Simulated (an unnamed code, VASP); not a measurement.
# TaRh: VASP beside the unnamed code

Contents of INCAR:

```
ALGO     = Fast           # electronic algorithm
EDIFF    = 1E-6           # SCF threshold, eV
EDIFFG   = -0.04          # ionic threshold
ENCUT    = 600            # plane-wave cutoff, eV
GGA      = PE             # functional
IBRION   = 2              # ionic algorithm
ISIF     = 3              # what is computed and relaxed
ISMEAR   = 0              # smearing method
LASPH    = True           # aspherical terms in the spheres
LCHARG   = False          # write CHGCAR
LREAL    = False          # projectors in reciprocal space
LWAVE    = False          # write WAVECAR
NELM     = 60             # most SCF steps
NSW      = 90             # ionic steps
PREC     = Accurate       # precision mode
SIGMA    = 0.1            # smearing width, eV
```

File KPOINTS:

```
k-points
0
Gamma
  6 6 4
```

File POSCAR:

```
TaRh
1.0
    3.6038840588      0.0000000000      0.0000000000
   -1.8019420293      3.1210551472      0.0000000000
    0.0000000000      0.0000000000      5.7714960393
Ta Rh
2 2
Direct
    0.3333333333      0.6666666667      0.0000000000
    0.6666666667      0.3333333333      0.5000000000
    0.3333333333      0.6666666667      0.3821000000
    0.6666666667      0.3333333333      0.8821000000
```

Input for the unnamed code:

```yaml
crystal:
  lattice:
    - [3.6038840588, 0.0, 0.0]
    - [-1.8019420293, 3.1210551472, 0.0]
    - [0.0, 0.0, 5.7714960393]
  atoms:
    - { symbol: Ta, position: [0.3333333333, 0.6666666667, 0.0] }
    - { symbol: Ta, position: [0.6666666667, 0.3333333333, 0.5] }
    - { symbol: Rh, position: [0.3333333333, 0.6666666667, 0.3821] }
    - { symbol: Rh, position: [0.6666666667, 0.3333333333, 0.8821] }
basis:
  ecutwfc: 420
kpoints:
  mp_grid: { grid: [6, 6, 4] }
hamiltonian:
  xc: pbe
scf:
  occupations: { method: gaussian, width: 0.1 }
  lower_state_search: "off"
output:
  forces: true
  stress: true
  eigenvalues: true
relax:
  adjacent_minimum: "off"
  f_tol: 0.04
  max_steps: 70
  cell: { stress_tol: 0.4 }
```

Alike in both runs: task relaxation of cell and atoms; functional PBE; k mesh 6 × 6 × 4; occupations gaussian, width 0.1 eV; no spin polarisation.

|  | VASP | unnamed code |
| --- | --- | --- |
| version | VASP 6.6.1 | unnamed code |
| potentials or method | VASP PAW PBE potentials, release 64 (Ta_pv, Rh_pv), cutoff 600 eV | scalar-relativistic, plane waves, PAW |
| valence electrons in the cell | 52 | 60 |

VASP gave:

| Item | Value |
| --- | --- |
| gap on the k mesh at the Fermi level, each at its own relaxed structure (eV) | none |
| relaxed volume (Å³/atom) | 21.51 |
| relaxed cell length with the largest relative difference (Å) | 5.125 |

**Question.** Which values does the unnamed code return?

**Answer.** gap on the k mesh at the Fermi level, each at its own relaxed structure (eV): none; relaxed volume (Å³/atom): 21.49; relaxed cell length with the largest relative difference (Å): 5.121.

A gap of «none» marks a metal or a gap that the smearing closes. VASP's potentials hold 52 valence electrons a cell and the unnamed code's 60, so a difference there can come from the potentials and not from the codes.

Neither program's run includes spin-orbit coupling. Noted on VASP's run: the volume moved by over 15 %.

Run times:

- unnamed code: 126 s of wall time on 1 thread of an Arm Neoverse N1, started by `dft run input.yaml --threads 1 --pin off --max-ram 2560MiB --backend cpu --events-out ev --progress --plain --runs-dir out`.

Each run was timed once on a shared host, so it is rough. The unnamed code's time covers its whole relaxation, of 14 steps. The unnamed code was a development build.
